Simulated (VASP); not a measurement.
# LiCl: single point with revPBE

LiCl:

```
CELL_PARAMETERS angstrom
0.00000 2.62127 2.62127
2.62127 0.00000 2.62127
2.62127 2.62127 0.00000
ATOMIC_POSITIONS crystal
Li 0.00000 0.00000 0.00000
Cl 0.50000 0.50000 0.50000
```

```yaml
Program: VASP 6.6.1
Task: single point
Functional: revPBE
Potentials_or_basis: VASP PAW PBE potentials, release 64 (Li_sv, Cl)
Cutoff: 750 eV
k_mesh: 5 × 5 × 5
Occupations: fermi-dirac, width 0.02 eV
Spin: no spin polarisation
```

```json
{"Pressure": "0.0 GPa", "Band gap on the k mesh": "6.19 eV"}
```

Levels at points of the mesh, in eV from the valence-band top:
```
           k point  band 2  band 3  band 4  band 5  band 6  band 7  band 8  band 9
(0.00, 0.00, 0.00)  -13.17    0.00    0.00    0.00    6.19   11.96   11.96   11.96
```

It took 5.8 s on 1 thread of AMD EPYC 9R45 96-Core Processor (Zen 5), on a shared host, peak memory 0.16 GiB.

Caveat: the PAW data sets were made with another functional, which shifts forces and pressure a little.
